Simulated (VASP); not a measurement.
# Ge5As (F-43m) in VASP: relaxation of cell and atoms with PBE

Aim: the relaxation of cell and atoms of Ge5As with PBE.

Everything below comes from runs of VASP 6.6.1. Logs are shortened: lines on timing, memory, paths and dates and some standing lists are left out, and cuts for length are marked.

## (1) The cell of the first run

Symmetry: F-43m, No. 216, cubic system. Conventional cell: a = 9.350 Å, b = 9.350 Å, c = 9.350 Å, α = 90.00°, β = 90.00°, γ = 90.00°. Within 5.2 Å of Ge (site symmetry -43m) lie 12 Ge at 3.97 Å and 4 As at 4.05 Å. Ge (site symmetry 3m) has 1 As at 2.46 Å and 3 Ge at 2.60 Å within 3.2 Å. Within 3.2 Å of As (site symmetry -43m) lie 4 Ge at 2.46 Å.

The cell was generated, and may not be a known phase.

## (2) Relaxation of cell and atoms, PBE

Input file INCAR:

```
PREC = Accurate ; ENCUT = 600
EDIFF = 1E-6 ; ISMEAR = 0
SIGMA = 0.1 ; LREAL = False
LASPH = True ; NELM = 80
ALGO = Normal ; ISIF = 3
LWAVE = False ; LCHARG = False
GGA = PE ; IBRION = 2
NSW = 100 ; EDIFFG = -0.01
```

Input file KPOINTS:

```
Automatic mesh
0
Gamma
  8 8 8
```

Input file POSCAR:

```
Ge5As
1.0
    0.0000000000      4.6750855629      4.6750855629
    4.6750855629      0.0000000000      4.6750855629
    4.6750855629      4.6750855629      0.0000000000
Ge As
5 1
Direct
    0.5000000000      0.5000000000      0.5000000000
    0.0984069581      0.7047791258      0.0984069581
    0.0984069581      0.0984069581      0.0984069581
    0.7047791258      0.0984069581      0.0984069581
    0.0984069581      0.0984069581      0.7047791258
    0.2500000000      0.2500000000      0.2500000000
```

Potentials or basis: VASP PAW PBE potentials, release 64 (Ge_d, As).

Started as:

```console
> cat potpaw_PBE.64/Ge_d/POTCAR potpaw_PBE.64/As/POTCAR > POTCAR
> mpirun -np 1 vasp_std > vasp.out
```

OUTCAR:

```text
PREC = Accurate
   ENCUT = 600
   EDIFF = 1E-6
   ISMEAR = 0
   LREAL = False
   LASPH = True
   NELM = 80
   ISIF = 3
   GGA = PE
   IBRION = 2
   NSW = 100
   EDIFFG = -0.01

 ion  position               nearest neighbor table
   1  0.500  0.500  0.500-
   2  0.098  0.705  0.098-   6 2.46   4 2.60   5 2.60   3 2.60
   3  0.098  0.098  0.098-   6 2.46   4 2.60   5 2.60   2 2.60
   4  0.705  0.098  0.098-   6 2.46   3 2.60   5 2.60   2 2.60
   5  0.098  0.098  0.705-   6 2.46   3 2.60   4 2.60   2 2.60
   6  0.250  0.250  0.250-   3 2.46   5 2.46   4 2.46   2 2.46

  LATTYP: Found a face centered cubic cell.
 ALAT       =     9.3501711258

  Lattice vectors:

 A1 = (   0.0000000000,   4.6750855629,   4.6750855629)
 A2 = (   4.6750855629,   0.0000000000,   4.6750855629)
 A3 = (   4.6750855629,   4.6750855629,   0.0000000000)

Analysis of symmetry for initial positions (statically):
=====================================================================
 Subroutine PRICEL returns:
 Original cell was already a primitive cell.

 Routine SETGRP: Setting up the symmetry group for a
 face centered cubic supercell.

 Subroutine GETGRP returns: Found 24 space group operations
 (whereof 24 operations were pure point group operations)
 out of a pool of 48 trial point group operations.

The static configuration has the point symmetry T_d .

Analysis of symmetry for dynamics (positions and initial velocities):
=====================================================================
 Subroutine PRICEL returns:
 Original cell was already a primitive cell.

 Routine SETGRP: Setting up the symmetry group for a
 face centered cubic supercell.

 Subroutine GETGRP returns: Found 24 space group operations
 (whereof 24 operations were pure point group operations)
 out of a pool of 48 trial point group operations.

The dynamic configuration has the point symmetry T_d .

 Subroutine INISYM returns: Found 24 space group operations
 (whereof 24 operations are pure point group operations),
 and found     1 'primitive' translations

----------------------------------------------------------------------------------------

                                     Primitive cell

  volume of cell :     204.3613

  direct lattice vectors                    reciprocal lattice vectors
     0.000000000  4.675085563  4.675085563    -0.106949914  0.106949914  0.106949914
     4.675085563  0.000000000  4.675085563     0.106949914 -0.106949914  0.106949914
     4.675085563  4.675085563  0.000000000     0.106949914  0.106949914 -0.106949914

  length of vectors
     6.611569408  6.611569408  6.611569408     0.185242685  0.185242685  0.185242685

  position of ions in fractional coordinates (direct lattice)
     0.500000000  0.500000000  0.500000000
     0.098406958  0.704779126  0.098406958
     0.098406958  0.098406958  0.098406958
     0.704779126  0.098406958  0.098406958
     0.098406958  0.098406958  0.704779126
     0.250000000  0.250000000  0.250000000

  ion indices of the primitive-cell ions
   primitive index   ion index
                 1           1
                 2           2
                 3           3
                 4           4
                 5           5
                 6           6

----------------------------------------------------------------------------------------

 KPOINTS: Automatic mesh

Automatic generation of k-mesh.
 Grid dimensions read from file:
 generate k-points for:    8    8    8

 Generating k-lattice:

  Cartesian coordinates                     Fractional coordinates (reciprocal lattice)
[... 70 lines left out ...]
   PSTRESS=    0.0 pullay stress
   NELECT =      75.0000    total number of electrons
   NUPDOWN=      -1.0000    fix difference up-down
   EMIN   =  10.00;   EMAX   =-10.00  energy-range for DOS
   EFERMI =   0.00;   METHOD = LEGACY
   ISMEAR =     0;   SIGMA  =   0.10  broadening in eV -4-tet -1-fermi 0-gaus
   EFERMI_NEDOS =   21; number of points for ismear=-14 and -15
   IALGO  =     38    algorithm
   IMIX   =      4    mixing-type and parameters
     AMIX     =   0.40;   BMIX     =  1.00
     AMIX_MAG =   1.60;   BMIX_MAG =  1.00
  volume/ion in A,a.u.               =      34.06       229.85
  Fermi-wavevector in a.u.,A,eV,Ry     =   1.172094  2.214936 18.691735  1.373804
  Thomas-Fermi vector in A             =   2.308528
   LORBIT       =      0    0 simple, 1 ext, 2 COOP (PROOUT), +10 PAW based schemes
   GGA     = PE    functional components
   LHFCALC =     F    Hartree Fock is set to
   AEXX    =    0.0000 exact exchange contribution
   IVDW    =     0    specifies the selected vdW correction
   LEPSILON=     F    determine dielectric tensor
   LRPA    =     F    only Hartree local field effects (RPA)
 conjugate gradient relaxation of ions
 non-spin polarized calculation
 Gauss-broadening in eV      SIGMA  =   0.10
  energy-cutoff  :      600.00
  volume of cell :      204.36
 maximum number of plane-waves:      6855
 NGX is ok and might be reduce to    54

--------------------------------------- Ionic step        1  -------------------------------------------

 number of electron      75.0000003 magnetization

 Free energy of the ion-electron system (eV)
  ---------------------------------------------------
  ext. energy  EPLUGINS =         0.00000000
  ---------------------------------------------------
  free energy    TOTEN  =       -21.65249677 eV

  energy without entropy =      -21.63556923  energy(sigma->0) =      -21.64403300

------------------------ aborting loop because EDIFF is reached ----------------------------------------

  FORCE on cell =-STRESS in cart. coord.  units (eV):
  Direction    XX          YY          ZZ          XY          YZ          ZX
  --------------------------------------------------------------------------------------
  -------------------------------------------------------------------------------------
  Total        0.0140022      0.0140022      0.0140022      0.0000000      0.0000000     -0.0000000
  in kB        0.1097765      0.1097765      0.1097765      0.0000000      0.0000000     -0.0000000
  external PRESSURE =       0.1097765 kB  Pullay stress =       0.0000000 kB

 VOLUME and BASIS-vectors are now :
 -----------------------------------------------------------------------------
  energy-cutoff  :      600.00
  volume of cell :      204.36
      direct lattice vectors                 reciprocal lattice vectors
     0.000000000  4.675085563  4.675085563    -0.106949914  0.106949914  0.106949914
     4.675085563  0.000000000  4.675085563     0.106949914 -0.106949914  0.106949914
     4.675085563  4.675085563  0.000000000     0.106949914  0.106949914 -0.106949914

 POSITION                                       TOTAL-FORCE (eV/Angst)
 -----------------------------------------------------------------------------------
      4.67509      4.67509      4.67509         0.000000     -0.000000      0.000000
      3.75496      0.92012      3.75496         0.013235     -0.013235      0.013235
      0.92012      0.92012      0.92012        -0.013235     -0.013235     -0.013235
      0.92012      3.75496      3.75496        -0.013235      0.013235      0.013235
      3.75496      3.75496      0.92012         0.013235      0.013235     -0.013235
      2.33754      2.33754      2.33754         0.000000     -0.000000      0.000000
 -----------------------------------------------------------------------------------
    total drift:                                0.000001      0.000001      0.000002

  FREE ENERGIE OF THE ION-ELECTRON SYSTEM (eV)
  ---------------------------------------------------
  free  energy   TOTEN  =       -21.6524967677 eV

  energy  without entropy=      -21.6355692286  energy(sigma->0) =      -21.64403300

--------------------------------------- Ionic step        2  -------------------------------------------

 number of electron      75.0000004 magnetization

 Free energy of the ion-electron system (eV)
  ---------------------------------------------------
  ext. energy  EPLUGINS =         0.00000000
  ---------------------------------------------------
  free energy    TOTEN  =       -21.65256149 eV

  energy without entropy =      -21.63560267  energy(sigma->0) =      -21.64408208

 E-fermi :   2.0310     XC(G=0):  -7.9600

 val. band max:        2.0098705819   @ k =   0.3750   0.2500   0.1250
 cond. band min:       2.0813161468   @ k =   0.5000   0.2500   0.1250
 fundamental gap:      0.0714455649
 Fermi energy:         2.0309872079

 k-point     1 :       0.0000    0.0000    0.0000
  band No.  band energies     occupation
      1     -23.5542      2.00000
      2     -23.5542      2.00000
      3     -23.5542      2.00000
      4     -23.5529      2.00000
      5     -23.5529      2.00000
      6     -22.9805      2.00000
[... 1141 lines left out ...]
     44       4.8597      0.00000
     45       5.0713      0.00000

 [... further k-points ...]

------------------------ aborting loop because EDIFF is reached ----------------------------------------

  FORCE on cell =-STRESS in cart. coord.  units (eV):
  Direction    XX          YY          ZZ          XY          YZ          ZX
  --------------------------------------------------------------------------------------
  -------------------------------------------------------------------------------------
  Total        0.0275451      0.0275451      0.0275451      0.0000000      0.0000000      0.0000000
  in kB        0.2158788      0.2158788      0.2158788      0.0000000      0.0000000      0.0000000
  external PRESSURE =       0.2158788 kB  Pullay stress =       0.0000000 kB

 VOLUME and BASIS-vectors are now :
 -----------------------------------------------------------------------------
  energy-cutoff  :      600.00
  volume of cell :      204.43
      direct lattice vectors                 reciprocal lattice vectors
     0.000000000  4.675611904  4.675611904    -0.106937875  0.106937875  0.106937875
     4.675611904  0.000000000  4.675611904     0.106937875 -0.106937875  0.106937875
     4.675611904  4.675611904 -0.000000000     0.106937875  0.106937875 -0.106937875

 POSITION                                       TOTAL-FORCE (eV/Angst)
 -----------------------------------------------------------------------------------
      4.67561      4.67561      4.67561         0.000000      0.000000      0.000000
      3.75602      0.91959      3.75602         0.000974     -0.000974      0.000974
      0.91959      0.91959      0.91959        -0.000974     -0.000974     -0.000974
      0.91959      3.75602      3.75602        -0.000974      0.000974      0.000974
      3.75602      3.75602      0.91959         0.000974      0.000974     -0.000974
      2.33781      2.33781      2.33781         0.000000      0.000000      0.000000
 -----------------------------------------------------------------------------------
    total drift:                                0.000001      0.000001      0.000001

  FREE ENERGIE OF THE ION-ELECTRON SYSTEM (eV)
  ---------------------------------------------------
  free  energy   TOTEN  =       -21.6525614923 eV

  energy  without entropy=      -21.6356026727  energy(sigma->0) =      -21.64408208

 reached required accuracy - stopping structural energy minimisation
```

Run time: 5.7 min. Hardware: 1 thread of Intel Xeon 6975P-C (Granite Rapids), shared host; peak memory 0.55 GiB.

What came out:

```yaml
Free_energy: -21.6526 eV
Relaxed_volume: 34.07 Å³/atom
Relaxed_cell: a = 6.612 Å, b = 6.612 Å, c = 6.612 Å, α = 60.00°, β = 60.00°, γ = 60.00°
Space_group_after_relaxing_to_0.1_Å: F-43m (No. 216)
Energy_gained_by_relaxing: 0.0 meV/atom
Ionic_steps: 2
Pressure_after_relaxing: 0.0 GPa
Band_gap_on_the_k_mesh: zero (an odd number of electrons rules out a gap without spin polarisation)
```

Final structure:
```xyz
6
Lattice="0.0000 4.6756 4.6756 4.6756 0.0000 4.6756 4.6756 4.6756 0.0000" Properties=species:S:1:pos:R:3 pbc="T T T"
Ge    4.6756    4.6756    4.6756
Ge    3.7560    0.9196    3.7560
Ge    0.9196    0.9196    0.9196
Ge    0.9196    3.7560    3.7560
Ge    3.7560    3.7560    0.9196
As    2.3378    2.3378    2.3378
```

Caveat: an odd number of electrons without spin polarisation forces a metal; a magnetic or distorted state may lie lower.

The gap in the log of VASP goes by the Fermi energy; the results here count the filled bands.